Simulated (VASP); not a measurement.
# Li in VASP: single point with PBE

Aim: the single point of Li with PBE.

Everything below comes from runs of VASP 6.6.1. Logs are shortened: lines on timing, memory, paths and dates and some standing lists are left out, and cuts for length are marked.

**1. The cell of the first run**

The cell holds a sublattice, 2 atoms: a = 5.108 Å, b = 2.956 Å, c = 5.185 Å, α = 90.00°, β = 109.69°, γ = 90.00°.

**2. Single point, PBE**

The input, INCAR:

```
SYSTEM = Li
  PREC = Accurate
  ENCUT = 650
  EDIFF = 1E-6
  ISMEAR = 0
  SIGMA = 0.1
  LREAL = .FALSE.
  LASPH = .TRUE.
  NELM = 120
  ALGO = Normal
  ISIF = 2
  LWAVE = .FALSE.
  LCHARG = .TRUE.
  GGA = PE
  LELF = .TRUE.
  LVHAR = .TRUE.
  NBANDS = 10
  GGA_COMPAT = .FALSE.
```

The input, KPOINTS:

```
regular mesh
0
G
  6 8 6
  0 0 0
```

The input, POSCAR:

```
Li
1.0
    5.1079080000      0.0000000000      0.0000000000
    0.0000000000      2.9557970000      0.0000000000
   -1.7470980000      0.0000000000      4.8818270000
Li
2
Direct
    0.5000000000      0.5000000000      0.0000000000
    0.0000000000      0.0000000000      0.0000000000
```

Potentials or basis: VASP PAW PBE potentials, release 64 (Li_sv).

The run is started by

```
> cat potpaw_PBE.64/Li_sv/POTCAR > POTCAR
> mpirun -np 1 vasp_std > vasp.out
```

OUTCAR:

```text
SYSTEM = Li
   PREC = Accurate
   ENCUT = 650
   EDIFF = 1E-6
   ISMEAR = 0
   LREAL = .FALSE.
   LASPH = .TRUE.
   NELM = 120
   ISIF = 2
   GGA = PE

 ion  position               nearest neighbor table
   1  0.500  0.500  0.000-
   2  0.000  0.000  0.000-

  LATTYP: Found a simple monoclinic cell.
 ALAT       =     5.1079080000
 B/A-ratio  =     0.5786707591
 C/A-ratio  =     1.0150994965
 COS(beta)  =    -0.3369500986

  Lattice vectors:

 A1 = (   5.1079080000,   0.0000000000,   0.0000000000)
 A2 = (   0.0000000000,   2.9557970000,   0.0000000000)
 A3 = (  -1.7470980000,   0.0000000000,   4.8818270000)

Analysis of symmetry for initial positions (statically):
=====================================================================
 Subroutine PRICEL returns following result:

  LATTYP: Found a base centered monoclinic cell.
 ALAT       =     5.1079080000
 B/A-ratio  =     0.5786707591
 C/A-ratio  =     1.0150994965
 COS(beta)  =    -0.3369500986

  Lattice vectors:

 A1 = (   2.5539540000,  -1.4778985000,   0.0000000000)
 A2 = (   2.5539540000,   1.4778985000,   0.0000000000)
 A3 = (  -1.7470980000,   0.0000000000,   4.8818270000)

   2 primitive cells build up your supercell.

 Routine SETGRP: Setting up the symmetry group for a
 simple monoclinic supercell.

 Subroutine GETGRP returns: Found  4 space group operations
 (whereof  4 operations were pure point group operations)
 out of a pool of  4 trial point group operations.

The static configuration has the point symmetry C_2h.

Analysis of symmetry for dynamics (positions and initial velocities):
=====================================================================
 Subroutine PRICEL returns following result:

  LATTYP: Found a base centered monoclinic cell.
 ALAT       =     5.1079080000
 B/A-ratio  =     0.5786707591
 C/A-ratio  =     1.0150994965
 COS(beta)  =    -0.3369500986

  Lattice vectors:

 A1 = (   2.5539540000,  -1.4778985000,   0.0000000000)
 A2 = (   2.5539540000,   1.4778985000,   0.0000000000)
 A3 = (  -1.7470980000,   0.0000000000,   4.8818270000)

   2 primitive cells build up your supercell.

 Routine SETGRP: Setting up the symmetry group for a
 simple monoclinic supercell.

 Subroutine GETGRP returns: Found  4 space group operations
 (whereof  4 operations were pure point group operations)
 out of a pool of  4 trial point group operations.

The dynamic configuration has the point symmetry C_2h.

 Subroutine INISYM returns: Found  4 space group operations
 (whereof  4 operations are pure point group operations),
 and found     2 'primitive' translations

----------------------------------------------------------------------------------------

                                     Primitive cell

  volume of cell :      36.8528

  direct lattice vectors                    reciprocal lattice vectors
     2.553954000 -1.477898500  0.000000000     0.195774865 -0.338318227  0.070063498
     2.553954000  1.477898500  0.000000000     0.195774865  0.338318227  0.070063498
    -1.747098000  0.000000000  4.881827000     0.000000000  0.000000000  0.204841343

  length of vectors
     2.950739740  2.950739740  5.185034839     0.397109449  0.397109449  0.204841343

  position of ions in fractional coordinates (direct lattice)
     1.000000000  0.000000000  0.000000000

  ion indices of the primitive-cell ions
   primitive index   ion index
                 1           1

----------------------------------------------------------------------------------------

 KPOINTS: regular mesh

Automatic generation of k-mesh.
 Grid dimensions read from file:
 generate k-points for:    6    8    6

 Generating k-lattice:

  Cartesian coordinates                     Fractional coordinates (reciprocal lattice)
     0.032629144  0.000000000  0.011677250     0.166666667  0.000000000  0.000000000
     0.000000000  0.042289778  0.000000000     0.000000000  0.125000000  0.000000000
     0.000000000  0.000000000  0.034140224     0.000000000  0.000000000  0.166666667

  Length of vectors
     0.034655724  0.042289778  0.034140224

  Shift w.r.t. Gamma in fractional coordinates (k-lattice)
     0.000000000  0.000000000  0.000000000

 Subroutine IBZKPT returns following result:
 ===========================================

 Found    100 irreducible k-points:

 Following reciprocal coordinates:
            Coordinates               Weight
  0.000000  0.000000  0.000000      1.000000
  0.166667  0.000000 -0.000000      2.000000
  0.333333  0.000000 -0.000000      2.000000
  0.500000  0.000000 -0.000000      1.000000
  0.000000  0.125000  0.000000      2.000000
  0.166667  0.125000 -0.000000      4.000000
[... 16 lines left out ...]
  0.333333  0.000000  0.166667      2.000000
  0.500000  0.000000  0.166667      2.000000
 [... further k-points ...]
   k-points           NKPTS =    100   k-points in BZ     NKDIM =    100   number of bands    NBANDS=     10
   number of dos      NEDOS =    301   number of ions     NIONS =      2
   total plane-waves  NPLWV =  56448
   dimension x,y,z NGX =    42 NGY =   28 NGZ =   48
   dimension x,y,z NGXF=    84 NGYF=   56 NGZF=   96
   ions per type =               2
   NGX,Y,Z   is equivalent  to a cutoff of  13.67, 15.75, 15.39 a.u.
   NGXF,Y,Z  is equivalent  to a cutoff of  27.34, 31.50, 30.78 a.u.
 SYSTEM =  Li
   PREC   = accura    normal or accurate (medium, high low for compatibility)
   ISTART =      0    job   : 0-new  1-cont  2-samecut
   ICHARG =      2    charge: 1-file 2-atom 10-const
   ISPIN  =      1    spin polarized calculation?
   LNONCOLLINEAR =      F non collinear calculations
   LSORBIT =      F    spin-orbit coupling
   LASPH  =      T    aspherical Exc in radial PAW
   ENCUT  =  650.0 eV  47.77 Ry    6.91 a.u.  10.62  6.14 10.78*2*pi/ulx,y,z
   NELM   =    120;   NELMIN=  2; NELMDL= -5     # of ELM steps
   EDIFF  = 0.1E-05   stopping-criterion for ELM
   LREAL  =      F    real-space projection
   EDIFFG = 0.1E-04   stopping-criterion for IOM
   NSW    =      0    number of steps for IOM
   IBRION =     -1    ionic relax: 0-MD 1-quasi-New 2-CG
   NFREE  =      0    steps in history (QN), initial steepest desc. (CG)
   ISIF   =      2    stress and relaxation
   ISYM   =      2    0-nonsym 1-usesym 2-fastsym
   POTIM  = 0.5000    time-step for ionic-motion
   TEBEG  =    0.0;   TEEND  =   0.0 temperature during run
   PSTRESS=    0.0 pullay stress
   NELECT =       6.0000    total number of electrons
   NUPDOWN=      -1.0000    fix difference up-down
   EMIN   =  10.00;   EMAX   =-10.00  energy-range for DOS
   EFERMI =   0.00;   METHOD = LEGACY
   ISMEAR =     0;   SIGMA  =   0.10  broadening in eV -4-tet -1-fermi 0-gaus
   EFERMI_NEDOS =   21; number of points for ismear=-14 and -15
   IALGO  =     38    algorithm
   IMIX   =      4    mixing-type and parameters
     AMIX     =   0.40;   BMIX     =  1.00
     AMIX_MAG =   1.60;   BMIX_MAG =  1.00
  volume/ion in A,a.u.               =      36.85       248.69
  Fermi-wavevector in a.u.,A,eV,Ry     =   0.709510  1.340780  6.849235  0.503405
  Thomas-Fermi vector in A             =   1.796111
   LORBIT       =      0    0 simple, 1 ext, 2 COOP (PROOUT), +10 PAW based schemes
   GGA     = PE    functional components
   LHFCALC =     F    Hartree Fock is set to
   AEXX    =    0.0000 exact exchange contribution
   IVDW    =     0    specifies the selected vdW correction
   LEPSILON=     F    determine dielectric tensor
   LRPA    =     F    only Hartree local field effects (RPA)
 non-spin polarized calculation
 Gauss-broadening in eV      SIGMA  =   0.10
  energy-cutoff  :      650.00
  volume of cell :       73.71
 maximum number of plane-waves:      2811
   NGX = 21   NGY = 13   NGZ = 21

 number of electron       6.0000009 magnetization

 Free energy of the ion-electron system (eV)
  ---------------------------------------------------
  ext. energy  EPLUGINS =         0.00000000
  ---------------------------------------------------
  free energy    TOTEN  =        -2.87886593 eV

  energy without entropy =       -2.87289804  energy(sigma->0) =       -2.87588198

 E-fermi :  -0.9510     XC(G=0):  -5.4755

 val. band max:       -0.9688456072   @ k =  -0.3333   0.0000   0.3333
 cond. band min:      -0.9440721227   @ k =   0.1667   0.1250   0.5000
 fundamental gap:      0.0247734844
 Fermi energy:        -0.9509896540

 k-point     1 :       0.0000    0.0000    0.0000
  band No.  band energies     occupation
      1     -48.0464      2.00000
      2     -48.0287      2.00000
      3      -3.4519      2.00000
      4       0.1472      0.00000
      5       1.2159      0.00000
      6       3.4149      0.00000
      7       3.6005      0.00000
      8       4.1681      0.00000
      9       5.4470      0.00000
     10       9.4583      0.00000

 k-point     2 :       0.1667    0.0000   -0.0000
  band No.  band energies     occupation
      1     -48.0452      2.00000
      2     -48.0298      2.00000
      3      -3.3128      2.00000
      4      -0.3811      0.00000
      5       1.2284      0.00000
      6       3.0593      0.00000
      7       3.8900      0.00000
      8       4.4510      0.00000
      9       6.6498      0.00000
     10       9.6101      0.00000

 k-point     3 :       0.3333    0.0000   -0.0000
  band No.  band energies     occupation
      1     -48.0419      2.00000
      2     -48.0331      2.00000
      3      -2.9000      2.00000
      4      -1.3419      2.00000
      5       1.3367      0.00000
      6       2.2296      0.00000
      7       4.6758      0.00000
      8       5.7468      0.00000
      9       8.1334      0.00000
     10       8.9786      0.00000

 k-point     4 :       0.5000    0.0000   -0.0000
  band No.  band energies     occupation
      1     -48.0375      2.00000
      2     -48.0375      2.00000
      3      -2.2285      2.00000
      4      -2.2285      2.00000
      5       1.6492      0.00000
      6       1.6492      0.00000
      7       5.7318      0.00000
      8       5.7318      0.00000
      9       8.6316      0.00000
     10       8.6316      0.00000

 k-point     5 :       0.0000    0.1250    0.0000
  band No.  band energies     occupation
      1     -48.0444      2.00000
      2     -48.0281      2.00000
      3      -3.2455      2.00000
      4       0.4117      0.00000
      5       1.4786      0.00000
      6       3.3622      0.00000
      7       3.7801      0.00000
      8       4.4234      0.00000
      9       5.5505      0.00000
     10       8.0760      0.00000

 k-point     6 :       0.1667    0.1250   -0.0000
  band No.  band energies     occupation
      1     -48.0433      2.00000
      2     -48.0292      2.00000
      3      -3.1074      2.00000
      4      -0.1542      0.00000
      5       1.4867      0.00000
      6       3.3146      0.00000
      7       4.0709      0.00000
      8       4.3692      0.00000
      9       6.8023      0.00000
     10       8.0874      0.00000
[... 183 lines left out ...]
 k-point    21 :       0.0000    0.0000    0.1667
  band No.  band energies     occupation
      1     -48.0463      2.00000
      2     -48.0287      2.00000
      3      -3.3143      2.00000
      4       0.0979      0.00000
      5       0.3568      0.00000
      6       3.3380      0.00000
      7       4.1535      0.00000
      8       4.7861      0.00000
      9       6.0879      0.00000
     10       9.5007      0.00000

 k-point    22 :       0.1667    0.0000    0.1667
  band No.  band energies     occupation
      1     -48.0451      2.00000
      2     -48.0298      2.00000
      3      -3.0859      2.00000
      4      -0.5752      0.00000
      5       0.0801      0.00000
      6       3.7182      0.00000
      7       4.8015      0.00000
      8       5.5866      0.00000
      9       6.5092      0.00000
     10       8.2213      0.00000

 k-point    23 :       0.3333    0.0000    0.1667
  band No.  band energies     occupation
      1     -48.0419      2.00000
      2     -48.0331      2.00000
      3      -2.5975      2.00000
      4      -1.5357      2.00000
      5       0.1160      0.00000
      6       3.4461      0.00000
      7       4.9099      0.00000
      8       6.6507      0.00000
      9       7.1730      0.00000
     10       9.1335      0.00000

 k-point    24 :       0.5000    0.0000    0.1667
  band No.  band energies     occupation
      1     -48.0375      2.00000
      2     -48.0375      2.00000
      3      -2.3617      2.00000
      4      -1.8853      2.00000
      5       0.5006      0.00000
      6       2.6158      0.00000
      7       4.4806      0.00000
      8       7.3746      0.00000
      9       8.4438      0.00000
     10       8.9892      0.00000

 [... further k-points ...]

------------------------ aborting loop because EDIFF is reached ----------------------------------------

  FORCE on cell =-STRESS in cart. coord.  units (eV):
  Direction    XX          YY          ZZ          XY          YZ          ZX
  --------------------------------------------------------------------------------------
  -------------------------------------------------------------------------------------
  Total        0.5112324      0.6046088     -0.8009471      0.0000000      0.0000000      0.0014602
  in kB       11.1129381     13.1427131    -17.4106244      0.0000000      0.0000000      0.0317406
  external PRESSURE =       2.2816756 kB  Pullay stress =       0.0000000 kB

 VOLUME and BASIS-vectors are now :
 -----------------------------------------------------------------------------
  energy-cutoff  :      650.00
  volume of cell :       73.71
      direct lattice vectors                 reciprocal lattice vectors
     5.107908000  0.000000000  0.000000000     0.195774865  0.000000000  0.070063498
     0.000000000  2.955797000  0.000000000     0.000000000  0.338318227  0.000000000
    -1.747098000  0.000000000  4.881827000     0.000000000  0.000000000  0.204841343

 POSITION                                       TOTAL-FORCE (eV/Angst)
 -----------------------------------------------------------------------------------
      2.55395      1.47790      0.00000        -0.000000     -0.000000     -0.000000
      0.00000      0.00000      0.00000         0.000000      0.000000      0.000000
 -----------------------------------------------------------------------------------
    total drift:                                0.000000     -0.000000     -0.000000

  FREE ENERGIE OF THE ION-ELECTRON SYSTEM (eV)
  ---------------------------------------------------
  free  energy   TOTEN  =        -2.8788659271 eV

  energy  without entropy=       -2.8728980400  energy(sigma->0) =       -2.87588198
```

Run time: 48 s. Hardware: 1 thread of Intel Xeon Platinum 8375C at 2.90GHz (Ice Lake), shared host; peak memory 0.25 GiB.

What came out:

```
Free energy            : -2.8789 eV
Pressure               : 0.2 GPa
Band gap on the k mesh : zero (bands 3 and 4 overlap by 2.43 eV)
```

Stress tensor (GPa, compression positive):
```
 1.11  0.00  0.00
 0.00  1.31  0.00
 0.00  0.00 -1.74
```

Levels at points of the mesh, in eV from the Fermi level:
| k point | band 1 | band 2 | band 3 | band 4 | band 5 | band 6 |
| --- | --- | --- | --- | --- | --- | --- |
| (0.00, 0.00, 0.00) | -47.10 | -47.08 | -2.50 | 1.10 | 2.17 | 4.37 |
| (0.50, 0.00, 0.00) | -47.09 | -47.09 | -1.28 | -1.28 | 2.60 | 2.60 |
| (0.00, 0.50, 0.00) | -47.08 | -47.08 | 0.67 | 0.67 | 5.30 | 5.30 |
| (0.50, 0.50, 0.00) | -47.08 | -47.08 | 0.91 | 0.91 | 3.87 | 3.87 |
| (0.00, 0.00, 0.50) | -47.10 | -47.08 | -1.62 | -0.51 | 0.92 | 3.86 |
| (0.50, 0.00, 0.50) | -47.09 | -47.09 | -0.96 | -0.96 | 1.50 | 1.50 |
| (0.00, 0.50, 0.50) | -47.08 | -47.08 | 1.15 | 1.15 | 3.73 | 3.73 |
| (0.50, 0.50, 0.50) | -47.08 | -47.08 | 1.07 | 1.07 | 4.30 | 4.30 |

The gap in the log of VASP goes by the Fermi energy; the results here count the filled bands.